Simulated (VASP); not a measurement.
The system is CoSi2.

```
Co Si
1.0
     0.00000    2.65642    2.65642
     2.65642    0.00000    2.65642
     2.65642    2.65642    0.00000
Co Si
1 2
Direct
  0.00000 0.00000 0.00000
  0.75000 0.75000 0.75000
  0.25000 0.25000 0.25000
```

- Program: VASP 6.6.1
- Task: relaxation of cell and atoms
- Functional: PBE
- Potentials or basis: VASP PAW PBE potentials, release 64 (Co, Si)
- Cutoff: 600 eV
- k mesh: 6 × 6 × 6
- Occupations: gaussian, width 0.1 eV
- Spin: no spin polarisation

At the start: pressure 4.9 GPa; volume 12.50 Å³/atom.

Question: How do energy, volume and symmetry change on relaxing?

Answer: Over 3 steps the energy falls by 4.8 meV/atom and the volume is 12.82 Å³/atom (+2.6 %); space group Fm-3m (No. 225, to 0.1 Å) before and after.

Step by step:
```
step  energy change (eV)  largest force (eV/Å)  pressure (GPa)  volume (Å³)
   1              0.0000                0.0000            4.86        37.49
   2              0.0026                0.0000           -4.75        39.58
   3             -0.0144                0.0000           -0.03        38.47
```

Final structure:
```xyz
3
Lattice="0.0000 2.6794 2.6794 2.6794 0.0000 2.6794 2.6794 2.6794 0.0000" Properties=species:S:1:pos:R:3 pbc="T T T"
Co    0.0000    0.0000    0.0000
Si    4.0191    4.0191    4.0191
Si    1.3397    1.3397    1.3397
```

Caveat: an odd number of electrons without spin polarisation forces a metal; a magnetic or distorted state may lie lower.

Time and hardware: the PBE cell relaxation behind this (3 atoms in its input) took 35 s on one MPI rank of AMD EPYC (Zen 3). Command: `mpirun -np 1 vasp_std > vasp.out`. The host was shared with other jobs, which can slow a run.
